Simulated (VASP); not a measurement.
# Mg2BeS3 (P6mm) in VASP: a series of runs

Mg2BeS3 is run at these levels: PBE; tasks: relaxation of cell and atoms, single point.

Everything below comes from runs of VASP 6.6.1. Logs are shortened: lines on timing, memory, paths and dates and some standing lists are left out, and cuts for length are marked.

### 1 The cell of the first run

It takes space group P6mm (No. 183, hexagonal). The conventional cell has a = 4.221 Å, b = 4.221 Å, c = 8.704 Å, α = 90.00°, β = 90.00°, γ = 120.00°. Mg (site symmetry 3m) has 3 S at 1.90 Å and 3 Mg at 2.44 Å within 2.5 Å. Within 4.3 Å of Be (site symmetry 6mm) lie 6 Mg at 3.10 Å and 6 S at 3.97 Å and 6 Be at 4.22 Å. S (site symmetry 2mm) has 2 Mg at 1.90 Å and 4 S at 2.11 Å within 2.5 Å.

The cell was generated, and may not be a known phase.

### 2 Relaxation of cell and atoms, PBE

INCAR

```
ALGO = Normal
EDIFF = 1E-7
EDIFFG = -0.08
ENCUT = 600
GGA = PE
GGA_COMPAT = False
IBRION = 2
ISIF = 3
ISMEAR = 0
LASPH = True
LCHARG = False
LREAL = False
LWAVE = False
NELM = 120
NELMIN = 4
NSW = 36
PREC = Accurate
SIGMA = 0.15
```

KPOINTS

```
k-points
0
Gamma
  3 3 2
```

POSCAR

```
Mg2BeS3
1.0
    4.2205353400      0.0000000000      0.0000000000
   -2.1102676700      3.6550908200      0.0000000000
    0.0000000000      0.0000000000      8.7039636300
Mg Be S
2 1 3
Direct
    0.3333333300      0.6666666700      0.9774642400
    0.6666666700      0.3333333300      0.9774642400
    0.0000000000      0.0000000000      0.7580231400
    0.5000000000      0.0000000000      0.1442224300
    0.0000000000      0.5000000000      0.1442224300
    0.5000000000      0.5000000000      0.1442224300
```

Potentials or basis: VASP PAW PBE potentials, release 64 (Mg, Be, S).

Run with:

```sh
$ cat potpaw_PBE.64/Mg/POTCAR potpaw_PBE.64/Be/POTCAR potpaw_PBE.64/S/POTCAR > POTCAR
$ mpirun -np 1 vasp_std > vasp.out
```

OUTCAR:

```text
EDIFF = 1E-7
   EDIFFG = -0.08
   ENCUT = 600
   GGA = PE
   IBRION = 2
   ISIF = 3
   ISMEAR = 0
   LASPH = True
   LREAL = False
   NELM = 120
   NELMIN = 4
   NSW = 36
   PREC = Accurate

 ion  position               nearest neighbor table
   1  0.333  0.667  0.977-   4 1.90   5 1.90   6 1.90   2 2.44   2 2.44   2 2.44
   2  0.667  0.333  0.977-   4 1.90   5 1.90   6 1.90   1 2.44   1 2.44   1 2.44
   3  0.000  0.000  0.758-
   4  0.500  0.000  0.144-   1 1.90   2 1.90   5 2.11   6 2.11   6 2.11   5 2.11
   5  0.000  0.500  0.144-   1 1.90   2 1.90   4 2.11   4 2.11   6 2.11   6 2.11
   6  0.500  0.500  0.144-   1 1.90   2 1.90   4 2.11   4 2.11   5 2.11   5 2.11

  LATTYP: Found a hexagonal cell.
 ALAT       =     4.2205353400
 C/A-ratio  =     2.0622890057

  Lattice vectors:

 A1 = (   4.2205353400,   0.0000000000,   0.0000000000)
 A2 = (  -2.1102676700,   3.6550908200,   0.0000000000)
 A3 = (   0.0000000000,   0.0000000000,   8.7039636300)

Analysis of symmetry for initial positions (statically):
=====================================================================
 Subroutine PRICEL returns:
 Original cell was already a primitive cell.

 Routine SETGRP: Setting up the symmetry group for a
 hexagonal supercell.

 Subroutine GETGRP returns: Found 12 space group operations
 (whereof 12 operations were pure point group operations)
 out of a pool of 24 trial point group operations.

The static configuration has the point symmetry C_6v.

Analysis of symmetry for dynamics (positions and initial velocities):
=====================================================================
 Subroutine PRICEL returns:
 Original cell was already a primitive cell.

 Routine SETGRP: Setting up the symmetry group for a
 hexagonal supercell.

 Subroutine GETGRP returns: Found 12 space group operations
 (whereof 12 operations were pure point group operations)
 out of a pool of 24 trial point group operations.

The dynamic configuration has the point symmetry C_6v.

 Subroutine INISYM returns: Found 12 space group operations
 (whereof 12 operations are pure point group operations),
 and found     1 'primitive' translations

----------------------------------------------------------------------------------------

                                     Primitive cell

  volume of cell :     134.2712

  direct lattice vectors                    reciprocal lattice vectors
     4.220535340  0.000000000  0.000000000     0.236936767  0.136795506  0.000000000
    -2.110267670  3.655090820  0.000000000     0.000000000  0.273591013  0.000000000
     0.000000000  0.000000000  8.703963630     0.000000000  0.000000000  0.114890186

  length of vectors
     4.220535340  4.220535338  8.703963630     0.273591013  0.273591013  0.114890186

  position of ions in fractional coordinates (direct lattice)
     0.333333330  0.666666670  0.977464240
     0.666666670  0.333333330  0.977464240
     0.000000000  0.000000000  0.758023140
     0.500000000  0.000000000  0.144222430
     1.000000000  0.500000000  0.144222430
     0.500000000  0.500000000  0.144222430

  ion indices of the primitive-cell ions
   primitive index   ion index
                 1           1
                 2           2
                 3           3
                 4           4
                 5           5
                 6           6

----------------------------------------------------------------------------------------

 KPOINTS: k-points

Automatic generation of k-mesh.
 Grid dimensions read from file:
 generate k-points for:    3    3    2

 Generating k-lattice:

  Cartesian coordinates                     Fractional coordinates (reciprocal lattice)
     0.078978922  0.045598502  0.000000000     0.333333333 -0.000000000  0.000000000
     0.000000000  0.091197004  0.000000000     0.000000000  0.333333333  0.000000000
     0.000000000  0.000000000  0.057445093     0.000000000  0.000000000  0.500000000

  Length of vectors
     0.091197004  0.091197004  0.057445093

  Shift w.r.t. Gamma in fractional coordinates (k-lattice)
     0.000000000  0.000000000  0.000000000

 Subroutine IBZKPT returns following result:
 ===========================================

 Found      6 irreducible k-points:

 Following reciprocal coordinates:
            Coordinates               Weight
  0.000000  0.000000  0.000000      1.000000
  0.333333 -0.000000  0.000000      6.000000
  0.333333  0.333333  0.000000      2.000000
  0.000000  0.000000  0.500000      1.000000
  0.333333 -0.000000  0.500000      6.000000
  0.333333  0.333333  0.500000      2.000000
   k-points           NKPTS =      6   k-points in BZ     NKDIM =      6   number of bands    NBANDS=     16
   number of dos      NEDOS =    301   number of ions     NIONS =      6
   total plane-waves  NPLWV =  90720
   dimension x,y,z NGX =    36 NGY =   36 NGZ =   70
   dimension x,y,z NGXF=    72 NGYF=   72 NGZF=  140
   ions per type =               2   1   3
   NGX,Y,Z   is equivalent  to a cutoff of  14.18, 14.18, 13.37 a.u.
   NGXF,Y,Z  is equivalent  to a cutoff of  28.36, 28.36, 26.74 a.u.
 SYSTEM =  unknown system
   PREC   = accura    normal or accurate (medium, high low for compatibility)
   ISTART =      0    job   : 0-new  1-cont  2-samecut
   ICHARG =      2    charge: 1-file 2-atom 10-const
   ISPIN  =      1    spin polarized calculation?
   LNONCOLLINEAR =      F non collinear calculations
   LSORBIT =      F    spin-orbit coupling
   LASPH  =      T    aspherical Exc in radial PAW
   ENCUT  =  600.0 eV  44.10 Ry    6.64 a.u.   8.43  8.43 17.38*2*pi/ulx,y,z
   NELM   =    120;   NELMIN=  4; NELMDL= -5     # of ELM steps
   EDIFF  = 0.1E-06   stopping-criterion for ELM
   LREAL  =      F    real-space projection
   EDIFFG = -.8E-01   stopping-criterion for IOM
   NSW    =     36    number of steps for IOM
   IBRION =      2    ionic relax: 0-MD 1-quasi-New 2-CG
   NFREE  =      1    steps in history (QN), initial steepest desc. (CG)
   ISIF   =      3    stress and relaxation
   ISYM   =      2    0-nonsym 1-usesym 2-fastsym
   POTIM  = 0.5000    time-step for ionic-motion
   TEBEG  =    0.0;   TEEND  =   0.0 temperature during run
   PSTRESS=    0.0 pullay stress
   NELECT =      24.0000    total number of electrons
   NUPDOWN=      -1.0000    fix difference up-down
   EMIN   =  10.00;   EMAX   =-10.00  energy-range for DOS
   EFERMI =   0.00;   METHOD = LEGACY
   ISMEAR =     0;   SIGMA  =   0.15  broadening in eV -4-tet -1-fermi 0-gaus
   EFERMI_NEDOS =   21; number of points for ismear=-14 and -15
   IALGO  =     38    algorithm
   IMIX   =      4    mixing-type and parameters
     AMIX     =   0.40;   BMIX     =  1.00
     AMIX_MAG =   1.60;   BMIX_MAG =  1.00
  volume/ion in A,a.u.               =      22.38       151.02
  Fermi-wavevector in a.u.,A,eV,Ry     =   0.922184  1.742675 11.570715  0.850424
  Thomas-Fermi vector in A             =   2.047683
   LORBIT       =      0    0 simple, 1 ext, 2 COOP (PROOUT), +10 PAW based schemes
   GGA     = PE    functional components
   LHFCALC =     F    Hartree Fock is set to
   AEXX    =    0.0000 exact exchange contribution
   IVDW    =     0    specifies the selected vdW correction
   LEPSILON=     F    determine dielectric tensor
   LRPA    =     F    only Hartree local field effects (RPA)
 conjugate gradient relaxation of ions
 non-spin polarized calculation
 Gauss-broadening in eV      SIGMA  =   0.15
  energy-cutoff  :      600.00
  volume of cell :      134.27
 maximum number of plane-waves:      4546
 NGX is ok and might be reduce to    36

--------------------------------------- Ionic step        1  -------------------------------------------

 number of electron      23.9999999 magnetization

 Free energy of the ion-electron system (eV)
  ---------------------------------------------------
  ext. energy  EPLUGINS =         0.00000000
  ---------------------------------------------------
  free energy    TOTEN  =         1.82292478 eV

  energy without entropy =        1.92718011  energy(sigma->0) =        1.87505245

------------------------ aborting loop because EDIFF is reached ----------------------------------------

  FORCE on cell =-STRESS in cart. coord.  units (eV):
  Direction    XX          YY          ZZ          XY          YZ          ZX
  --------------------------------------------------------------------------------------
  -------------------------------------------------------------------------------------
  Total       46.7405884     46.7405884     56.1622158      0.0000000     -0.0000000      0.0000000
  in kB      557.7273945    557.7273939    670.1500203      0.0000000     -0.0000000      0.0000000
  external PRESSURE =     595.2016029 kB  Pullay stress =       0.0000000 kB
[... 101 lines left out ...]
  FREE ENERGIE OF THE ION-ELECTRON SYSTEM (eV)
  ---------------------------------------------------
  free  energy   TOTEN  =       -10.2791655597 eV

  energy  without entropy=      -10.1300504393  energy(sigma->0) =      -10.20460800

 E-fermi :  -1.6395     XC(G=0):  -5.2345

 val. band max:       -1.6411221970   @ k =   0.3333   0.3333   0.0000
 cond. band min:      -1.5054852720   @ k =   0.3333  -0.0000   0.0000
 fundamental gap:      0.1356369250
 Fermi energy:        -1.6394645847

 k-point     1 :       0.0000    0.0000    0.0000
  band No.  band energies     occupation
      1     -15.0093      2.00000
      2     -12.3140      2.00000
      3     -12.3140      2.00000
      4      -7.0449      2.00000
      5      -6.0137      2.00000
      6      -4.8120      2.00000
[... 8 lines left out ...]
     15       0.0464      0.00000
     16       0.0464      0.00000
[... 78 lines left out ...]
  band No.  band energies     occupation
      1     -13.9708      2.00000
      2     -13.9708      2.00000
      3     -12.4362      2.00000
      4      -4.4994      2.00000
      5      -4.4994      2.00000
      6      -4.2499      2.00000
[... 8 lines left out ...]
     15      -0.8130      0.00000
     16      -0.4998      0.00000

[... ionic steps 4 to 16 ...]

--------------------------------------- Ionic step       17  -------------------------------------------

 number of electron      24.0000006 magnetization

------------------------ aborting loop because EDIFF is reached ----------------------------------------

  FORCE on cell =-STRESS in cart. coord.  units (eV):
  Direction    XX          YY          ZZ          XY          YZ          ZX
  --------------------------------------------------------------------------------------
  -------------------------------------------------------------------------------------
  Total        0.1398622      0.1398622     -1.4896962      0.0000000      0.0000000      0.0000000
  in kB        1.2190825      1.2190825    -12.9846547      0.0000000      0.0000000      0.0000000
  external PRESSURE =      -3.5154966 kB  Pullay stress =       0.0000000 kB
[... 65 lines left out ...]
  energy  without entropy=      -15.5417501385  energy(sigma->0) =      -15.60521463

--------------------------------------- Ionic step       19  -------------------------------------------

 number of electron      24.0000006 magnetization

 Free energy of the ion-electron system (eV)
  ---------------------------------------------------
  ext. energy  EPLUGINS =         0.00000000
  ---------------------------------------------------
  free energy    TOTEN  =       -15.68961923 eV

  energy without entropy =      -15.56375830  energy(sigma->0) =      -15.62668877

 E-fermi :   1.0634     XC(G=0):  -6.9908

 val. band max:        1.0180776102   @ k =   0.3333   0.3333   0.5000
 cond. band min:       1.1472107169   @ k =   0.3333  -0.0000   0.5000
 fundamental gap:      0.1291331067
 Fermi energy:         1.0634132032

 k-point     1 :       0.0000    0.0000    0.0000
  band No.  band energies     occupation
      1     -14.4014      2.00000
      2     -10.1604      2.00000
      3     -10.1604      2.00000
      4      -6.8073      2.00000
      5      -4.9016      2.00000
      6      -3.6203      2.00000
[... 8 lines left out ...]
     15       3.8599      0.00000
     16       4.3450      0.00000
[... 126 lines left out ...]
  FREE ENERGIE OF THE ION-ELECTRON SYSTEM (eV)
  ---------------------------------------------------
  free  energy   TOTEN  =       -15.6896192302 eV

  energy  without entropy=      -15.5637583045  energy(sigma->0) =      -15.62668877

 reached required accuracy - stopping structural energy minimisation
```

Run time: 7.7 min. Hardware: 1 thread of Intel Xeon 8481C, shared host; peak memory 0.31 GiB.

Results:

| Property | Result |
| --- | --- |
| Free energy | -15.6896 eV |
| Relaxed volume | 29.90 Å³/atom |
| Relaxed cell | a = 5.134 Å, b = 5.134 Å, c = 7.859 Å, α = 90.00°, β = 90.00°, γ = 120.00° |
| Space group after relaxing (to 0.1 Å) | P6mm (No. 183) |
| Energy gained by relaxing | 2918.8 meV/atom |
| Ionic steps | 19 |
| Pressure after relaxing | -0.3 GPa |
| Largest force after relaxing | 0.026 eV/Å |
| Band gap on the k mesh | zero (bands 12 and 13 overlap by 1.07 eV) |

Forces in eV/Å, atoms in the order of the input:
```
Mg   0.000  0.000 -0.022
Mg   0.000  0.000 -0.022
Be   0.000  0.000  0.026
S    0.000  0.000  0.006
S    0.000  0.000  0.006
S    0.000  0.000  0.006
```

The path:
```csv
step,energy change (eV),largest force (eV/Å),pressure (GPa),volume (Å³)
1,0.0000,21.3013,59.52,134.27
2,-11.5518,0.2623,-3.74,368.93
3,-12.1021,0.3517,-3.97,346.54
4,-12.6341,0.4362,-4.14,326.36
5,-15.5933,0.8214,-1.80,216.34
6,-15.3576,1.2759,6.56,172.07
7,-15.7814,0.9276,-0.21,201.34
8,-15.8098,1.0090,1.02,193.52
9,-15.8100,0.9946,0.78,194.86
10,-16.2135,1.0812,-0.40,199.46
11,-17.0387,0.8471,-2.81,210.70
12,-17.2775,0.5931,-1.47,197.99
13,-17.2842,0.5398,-1.10,195.61
14,-17.3703,0.5043,-0.43,189.33
15,-17.4157,0.4540,0.59,182.07
16,-17.4534,0.3953,0.03,183.06
17,-17.4616,0.3565,-0.35,183.81
18,-17.4916,0.2283,-0.35,182.18
19,-17.5125,0.0259,-0.32,179.39
```

Final structure:
```
Mg Be S
1.0
     5.13403    0.00000    0.00000
    -2.56701    4.44620    0.00000
     0.00000    0.00000    7.85866
Mg Be S
2 1 3
Direct
  0.33333 0.66667 0.89795
  0.66667 0.33333 0.89795
  0.00000 0.00000 0.82031
  0.50000 0.00000 0.17647
  0.00000 0.50000 0.17647
  0.50000 0.50000 0.17647
```

Caveat: the k points lie up to 0.47 Å⁻¹ apart in the final cell, too coarse for converged energies and pressures of a metal; the volume moved by over 15 % at a fixed basis, so the end points are rough.

### 3 Single point, PBE

This run uses another cell than the first one, of 24.59 Å³/atom.

INCAR

```
PREC = Accurate
ENCUT = 600
EDIFF = 1E-6
ISMEAR = 0
SIGMA = 0.15
LREAL = F
LASPH = T
NELM = 120
ALGO = Normal
ISIF = 2
LWAVE = F
LCHARG = F
GGA = PE
NBANDS = 21
GGA_COMPAT = F
```

KPOINTS

```
regular mesh
0
Gamma
  3 3 2
```

POSCAR

```
Mg2BeS3
1.0
    5.0786066876      0.0000000000      0.0000000000
   -2.5393033438      4.3982024073      0.0000000000
    0.0000000000      0.0000000000      6.6054293531
Mg Be S
2 1 3
Direct
    0.3333333333      0.6666666667      0.8705307871
    0.6666666667      0.3333333333      0.8705307871
    0.0000000000      0.0000000000      0.7768380026
    0.5000000000      0.0000000000      0.2092397777
    0.0000000000      0.5000000000      0.2092397777
    0.5000000000      0.5000000000      0.2092397777
```

Potentials or basis: VASP PAW PBE potentials, release 64 (Mg, Be, S).

Run with:

```sh
$ cat potpaw_PBE.64/Mg/POTCAR potpaw_PBE.64/Be/POTCAR potpaw_PBE.64/S/POTCAR > POTCAR
$ mpirun -np 1 vasp_std > vasp.out
```

Run time: 30 s. Hardware: 1 thread of Intel Xeon 8481C, shared host; peak memory 0.3 GiB.

The run converged. Its results:

```yaml
Free_energy: -15.7266 eV
Pressure: 0.2 GPa
Largest_force: 0.065 eV/Å
Band_gap_on_the_k_mesh: zero (bands 12 and 13 overlap by 1.00 eV)
```

Forces on the atoms (eV/Å):
```
Mg   0.000  0.000  0.051
Mg   0.000  0.000  0.051
Be   0.000  0.000  0.065
S    0.000  0.000 -0.056
S    0.000  0.000 -0.056
S    0.000  0.000 -0.056
```

Stress tensor (GPa, compression positive):
```
 0.60  0.00  0.00
 0.00  0.60  0.00
 0.00  0.00 -0.73
```

Levels at points of the mesh, in eV from the Fermi level:
```csv
k point,band 10,band 11,band 12,band 13,band 14,band 15
"(0.00, 0.00, 0.00)",-1.83,0.97,0.97,1.83,2.49,2.76
"(0.00, 0.00, 0.50)",-1.89,0.68,0.84,0.84,2.49,2.82
```

Caveat: the k points lie up to 0.48 Å⁻¹ apart, too coarse for converged energies and pressures of a metal.

The gap in the log of VASP goes by the Fermi energy; the results here count the filled bands.